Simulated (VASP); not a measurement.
# PbS2 (R3m) in VASP: relaxation of cell and atoms with r2SCAN+rVV10

Aim: the relaxation of cell and atoms of PbS2 with r2SCAN+rVV10.

Everything below comes from runs of VASP 6.6.1. Logs are shortened: lines on timing, memory, paths and dates and some standing lists are left out, and cuts for length are marked.

## (1) The cell of the first run

Symmetry: R3m, No. 160, trigonal system. Conventional cell: a = 3.836 Å, b = 3.836 Å, c = 15.984 Å, α = 90.00°, β = 90.00°, γ = 120.00°. Pb (site symmetry 3m) has 7 S at 2.77 to 3.66 Å and 6 Pb at 3.84 Å within 3.9 Å. Within 3.9 Å of S (site symmetry 3m) lie 3 Pb at 2.82 Å and 10 S at 2.93 to 3.84 Å. S (site symmetry 3m) has 4 Pb at 2.77 to 3.66 Å and 10 S at 2.93 to 3.84 Å within 3.9 Å.

## (2) Relaxation of cell and atoms, r2SCAN+rVV10

File POSCAR:

```
PbS2
1.0
    1.9182286976      1.1074898549      5.3279889427
   -1.9182286976      1.1074898549      5.3279889427
    0.0000000000     -2.2149797099      5.3279889427
Pb S
1 2
Direct
   -0.0014853471     -0.0014853471     -0.0014853471
    0.4406751739      0.4406751739      0.4406751739
    0.2274768399      0.2274768399      0.2274768399
```

File INCAR.step1:

```
  PREC = Accurate
  ENCUT = 600
  ISMEAR = -1
  SIGMA = 0.02
  LREAL = F
  LASPH = T
  NELM = 100
  GGA = PE
  ALGO = Normal
  EDIFF = 1E-4
  LWAVE = T
  LCHARG = F
```

File INCAR.step2:

```
  PREC = Accurate
  ENCUT = 600
  EDIFF = 1E-7
  ISMEAR = -1
  SIGMA = 0.02
  LREAL = F
  LASPH = T
  NELM = 100
  ALGO = Normal
  ISIF = 3
  LWAVE = F
  LCHARG = F
  METAGGA = R2SCAN
  LMIXTAU = T
  LUSE_VDW = T
  IVDW_NL = 2
  BPARAM = 11.95
  CPARAM = 0.0093
  IBRION = 2
  NSW = 80
  EDIFFG = -0.005
  ISTART = 1
```

File KPOINTS:

```
regular mesh
0
Gamma
  8 8 8
```

Potentials or basis: VASP PAW PBE potentials, release 64 (Pb_d, S).

Started as:

```sh
cat potpaw_PBE.64/Pb_d/POTCAR potpaw_PBE.64/S/POTCAR > POTCAR
cp INCAR.step1 INCAR
mpirun -np 1 vasp_std > vasp.out
cp INCAR.step2 INCAR
mpirun -np 1 vasp_std > vasp.out
```

OUTCAR:

```text
PREC = Accurate
   ENCUT = 600
   EDIFF = 1E-7
   ISMEAR = -1
   LREAL = F
   LASPH = T
   NELM = 100
   ISIF = 3
   METAGGA = R2SCAN
   IVDW_NL = 2
   BPARAM = 11.95
   IBRION = 2
   NSW = 80
   EDIFFG = -0.005
   ISTART = 1

 ion  position               nearest neighbor table
   1  0.999  0.999  0.999-   3 2.77   3 2.77   3 2.77   2 2.82   2 2.82   2 2.82
   2  0.441  0.441  0.441-   1 2.82   1 2.82   1 2.82
   3  0.227  0.227  0.227-   1 2.77   1 2.77   1 2.77

  LATTYP: Found a trigonal (rhomboedric) cell.
 ALAT       =     5.7700607699
 COS(alpha) =     0.7789604492

  Lattice vectors:

 A1 = (   1.9182286976,   1.1074898549,   5.3279889427)
 A2 = (  -1.9182286976,   1.1074898549,   5.3279889427)
 A3 = (   0.0000000000,  -2.2149797099,   5.3279889427)

Analysis of symmetry for initial positions (statically):
=====================================================================
 Subroutine PRICEL returns:
 Original cell was already a primitive cell.

 Routine SETGRP: Setting up the symmetry group for a
 trigonal (rhombohedral) supercell.

 Subroutine GETGRP returns: Found  6 space group operations
 (whereof  6 operations were pure point group operations)
 out of a pool of 12 trial point group operations.

The static configuration has the point symmetry C_3v.

Analysis of symmetry for dynamics (positions and initial velocities):
=====================================================================
 Subroutine PRICEL returns:
 Original cell was already a primitive cell.

 Routine SETGRP: Setting up the symmetry group for a
 trigonal (rhombohedral) supercell.

 Subroutine GETGRP returns: Found  6 space group operations
 (whereof  6 operations were pure point group operations)
 out of a pool of 12 trial point group operations.

The dynamic configuration has the point symmetry C_3v.

 Subroutine INISYM returns: Found  6 space group operations
 (whereof  6 operations are pure point group operations),
 and found     1 'primitive' translations

----------------------------------------------------------------------------------------

                                     Primitive cell

  volume of cell :      67.9133

  direct lattice vectors                    reciprocal lattice vectors
     1.918228698  1.107489855  5.327988943     0.260657137  0.150490468  0.062562692
    -1.918228698  1.107489855  5.327988943    -0.260657137  0.150490468  0.062562692
     0.000000000 -2.214979710  5.327988943     0.000000000 -0.300980936  0.062562692

  length of vectors
     5.770060770  5.770060770  5.770060770     0.307414402  0.307414402  0.307414402

  position of ions in fractional coordinates (direct lattice)
     0.998514653  0.998514653  0.998514653
     0.440675174  0.440675174  0.440675174
     0.227476840  0.227476840  0.227476840

  ion indices of the primitive-cell ions
   primitive index   ion index
                 1           1
                 2           2
                 3           3

----------------------------------------------------------------------------------------

 KPOINTS: regular mesh

Automatic generation of k-mesh.
 Grid dimensions read from file:
 generate k-points for:    8    8    8

 Generating k-lattice:

  Cartesian coordinates                     Fractional coordinates (reciprocal lattice)
     0.032582142  0.018811309  0.007820337     0.125000000  0.000000000  0.000000000
    -0.032582142  0.018811309  0.007820337     0.000000000  0.125000000  0.000000000
     0.000000000 -0.037622617  0.007820337     0.000000000  0.000000000  0.125000000

  Length of vectors
     0.038426800  0.038426800  0.038426800

  Shift w.r.t. Gamma in fractional coordinates (k-lattice)
     0.000000000  0.000000000  0.000000000

 Subroutine IBZKPT returns following result:
 ===========================================

 Found     65 irreducible k-points:

 Following reciprocal coordinates:
            Coordinates               Weight
  0.000000  0.000000  0.000000      1.000000
  0.125000  0.000000  0.000000      6.000000
  0.250000  0.000000  0.000000      6.000000
  0.375000  0.000000  0.000000      6.000000
  0.500000  0.000000  0.000000      3.000000
  0.125000  0.125000  0.000000      6.000000
[... 16 lines left out ...]
  0.250000  0.125000  0.125000      6.000000
  0.375000  0.125000  0.125000      6.000000
 [... further k-points ...]
   k-points           NKPTS =     65   k-points in BZ     NKDIM =     65   number of bands    NBANDS=     17
   number of dos      NEDOS =    301   number of ions     NIONS =      3
   total plane-waves  NPLWV = 110592
   dimension x,y,z NGX =    48 NGY =   48 NGZ =   48
   dimension x,y,z NGXF=    96 NGYF=   96 NGZF=   96
   ions per type =               1   2
   NGX,Y,Z   is equivalent  to a cutoff of  13.83, 13.83, 13.83 a.u.
   NGXF,Y,Z  is equivalent  to a cutoff of  27.66, 27.66, 27.66 a.u.
 SYSTEM =  unknown system
   PREC   = accura    normal or accurate (medium, high low for compatibility)
   ISTART =      1    job   : 0-new  1-cont  2-samecut
   ICHARG =      0    charge: 1-file 2-atom 10-const
   ISPIN  =      1    spin polarized calculation?
   LNONCOLLINEAR =      F non collinear calculations
   LSORBIT =      F    spin-orbit coupling
   LASPH  =      T    aspherical Exc in radial PAW
   ENCUT  =  600.0 eV  44.10 Ry    6.64 a.u.  11.52 11.52 11.52*2*pi/ulx,y,z
   NELM   =    100;   NELMIN=  2; NELMDL=  0     # of ELM steps
   EDIFF  = 0.1E-06   stopping-criterion for ELM
   LREAL  =      F    real-space projection
   EDIFFG = -.5E-02   stopping-criterion for IOM
   NSW    =     80    number of steps for IOM
   IBRION =      2    ionic relax: 0-MD 1-quasi-New 2-CG
   NFREE  =      1    steps in history (QN), initial steepest desc. (CG)
   ISIF   =      3    stress and relaxation
   ISYM   =      2    0-nonsym 1-usesym 2-fastsym
   POTIM  = 0.5000    time-step for ionic-motion
   TEBEG  =    0.0;   TEEND  =   0.0 temperature during run
   PSTRESS=    0.0 pullay stress
   NELECT =      26.0000    total number of electrons
   NUPDOWN=      -1.0000    fix difference up-down
   EMIN   =  10.00;   EMAX   =-10.00  energy-range for DOS
   EFERMI =   0.00;   METHOD = LEGACY
   ISMEAR =    -1;   SIGMA  =   0.02  broadening in eV -4-tet -1-fermi 0-gaus
   EFERMI_NEDOS =   21; number of points for ismear=-14 and -15
   IALGO  =     38    algorithm
   IMIX   =      4    mixing-type and parameters
     AMIX     =   0.40;   BMIX     =  1.00
     AMIX_MAG =   1.60;   BMIX_MAG =  1.00
  volume/ion in A,a.u.               =      22.64       152.77
  Fermi-wavevector in a.u.,A,eV,Ry     =   1.188724  2.246363 19.225914  1.413065
  Thomas-Fermi vector in A             =   2.324847
   LORBIT       =      0    0 simple, 1 ext, 2 COOP (PROOUT), +10 PAW based schemes
   METAGGA = R2SCAN    functional components
   LHFCALC =     F    Hartree Fock is set to
   AEXX    =    0.0000 exact exchange contribution
   IVDW_NL    =     2    kernel type
   BPARAM     =11.9500
   IVDW    =     0    specifies the selected vdW correction
   LEPSILON=     F    determine dielectric tensor
   LRPA    =     F    only Hartree local field effects (RPA)
 conjugate gradient relaxation of ions
 non-spin polarized calculation
  energy-cutoff  :      600.00
  volume of cell :       67.91
 maximum number of plane-waves:      2290
 NGX is ok and might be reduce to    48
   NGX = 23   NGY = 23   NGZ = 23

--------------------------------------- Ionic step        1  -------------------------------------------

 number of electron      26.0000001 magnetization

 Free energy of the ion-electron system (eV)
  ---------------------------------------------------
  ext. energy  EPLUGINS =         0.00000000
  ---------------------------------------------------
  free energy    TOTEN  =       -71.35490428 eV

  energy without entropy =      -71.35340396  energy(sigma->0) =      -71.35415412

------------------------ aborting loop because EDIFF is reached ----------------------------------------

  FORCE on cell =-STRESS in cart. coord.  units (eV):
  Direction    XX          YY          ZZ          XY          YZ          ZX
  --------------------------------------------------------------------------------------
  -------------------------------------------------------------------------------------
  Total        0.1014806      0.1014806      0.3002558      0.0000000     -0.0000000     -0.0000000
  in kB        2.3940822      2.3940822      7.0834900      0.0000000     -0.0000000     -0.0000000
  external PRESSURE =       3.9572181 kB  Pullay stress =       0.0000000 kB
[... 207 lines left out ...]
  energy  without entropy=      -71.3636969724  energy(sigma->0) =      -71.36469271

--------------------------------------- Ionic step        7  -------------------------------------------

 number of electron      26.0000000 magnetization

 Free energy of the ion-electron system (eV)
  ---------------------------------------------------
  ext. energy  EPLUGINS =         0.00000000
  ---------------------------------------------------
  free energy    TOTEN  =       -71.36572716 eV

  energy without entropy =      -71.36374007  energy(sigma->0) =      -71.36473362

 E-fermi :   5.4688     XC(G=0): -10.5853

 val. band max:        5.4427310804   @ k =   0.5000   0.1250   0.1250
 cond. band min:       5.4753511434   @ k =   0.5000   0.2500   0.1250
 fundamental gap:      0.0326200630
 Fermi energy:         5.4688018344

 k-point     1 :       0.0000    0.0000    0.0000
  band No.  band energies     occupation
      1     -11.9254      2.00000
      2     -11.9254      2.00000
      3     -11.8418      2.00000
      4     -11.8074      2.00000
      5     -11.8074      2.00000
      6      -9.4420      2.00000
[... 9 lines left out ...]
     16      10.3733      0.00000
     17      10.3856      0.00000
[... 443 lines left out ...]
      1     -11.9725      2.00000
      2     -11.9013      2.00000
      3     -11.8606      2.00000
      4     -11.8200      2.00000
      5     -11.7968      2.00000
      6      -8.6488      2.00000
[... 9 lines left out ...]
     16      10.6305      0.00000
     17      10.8015      0.00000

 [... further k-points ...]

------------------------ aborting loop because EDIFF is reached ----------------------------------------

  FORCE on cell =-STRESS in cart. coord.  units (eV):
  Direction    XX          YY          ZZ          XY          YZ          ZX
  --------------------------------------------------------------------------------------
  -------------------------------------------------------------------------------------
  Total        0.0053540      0.0053540      0.0049446      0.0000000     -0.0000000      0.0000000
  in kB        0.1245753      0.1245753      0.1150510      0.0000000     -0.0000000      0.0000000
  external PRESSURE =       0.1214006 kB  Pullay stress =       0.0000000 kB
[... 18 lines left out ...]
  FREE ENERGIE OF THE ION-ELECTRON SYSTEM (eV)
  ---------------------------------------------------
  free  energy   TOTEN  =       -71.3657271631 eV

  energy  without entropy=      -71.3637400738  energy(sigma->0) =      -71.36473362

 reached required accuracy - stopping structural energy minimisation
```

It took 1.5 h on 1 thread of Intel Xeon Platinum 8259CL at 2.50GHz (Skylake/Cascade Lake), shared host; peak memory 0.8 GiB.

What came out:

| Item | Value |
| --- | --- |
| Free energy | -71.3657 eV |
| Relaxed volume | 22.95 Å³/atom |
| Relaxed cell | a = 5.840 Å, b = 5.840 Å, c = 5.840 Å, α = 38.35°, β = 38.35°, γ = 38.35° |
| Space group after relaxing (to 0.1 Å) | R3m (No. 160) |
| Energy gained by relaxing | 3.6 meV/atom |
| Ionic steps | 7 |
| Pressure after relaxing | 0.0 GPa |
| Band gap on the k mesh | zero (bands 13 and 14 overlap by 1.05 eV) |

Forces on the atoms (eV/Å):
```
Pb   0.000  0.000 -0.002
S    0.000  0.000 -0.001
S    0.000  0.000  0.002
```

Step by step:
| step | energy change (eV) | largest force (eV/Å) | pressure (GPa) | volume (Å³) |
| --- | --- | --- | --- | --- |
| 1 | 0.0000 | 0.2313 | 0.40 | 67.91 |
| 2 | -0.0052 | 0.1778 | -0.01 | 68.46 |
| 3 | -0.0083 | 0.1277 | -0.59 | 69.33 |
| 4 | -0.0104 | 0.0527 | 0.18 | 68.75 |
| 5 | -0.0105 | 0.0452 | 0.04 | 68.85 |
| 6 | -0.0108 | 0.0149 | 0.02 | 68.86 |
| 7 | -0.0108 | 0.0024 | 0.01 | 68.86 |

Final structure:
```xyz
3
Lattice="1.9180 1.1073 5.4035 -1.9180 1.1073 5.4035 0.0000 -2.2147 5.4035" Properties=species:S:1:pos:R:3 pbc="T T T"
Pb    0.0000    0.0000   16.1905
S     0.0000    0.0000    7.0997
S     0.0000    0.0000    3.7274
```

Levels at points of the mesh, in eV from the Fermi level:
| k point | band 11 | band 12 | band 13 | band 14 | band 15 | band 16 |
| --- | --- | --- | --- | --- | --- | --- |
| (0.00, 0.00, 0.00) | -1.19 | -1.18 | -1.18 | -0.70 | 4.90 | 4.90 |
| (0.50, 0.00, 0.00) | -2.30 | -2.17 | -2.13 | 0.31 | 2.49 | 4.93 |
| (0.50, 0.50, 0.00) | -3.06 | -2.08 | -0.49 | 0.83 | 3.63 | 4.42 |
| (0.50, 0.50, 0.50) | -2.00 | -0.53 | -0.53 | 1.12 | 4.02 | 4.54 |

Caveat: the PAW data sets were made with another functional, which shifts forces and pressure a little; spin-orbit coupling is left out, which moves the levels of the heavy elements.

The gap in the log of VASP goes by the Fermi energy; the results here count the filled bands.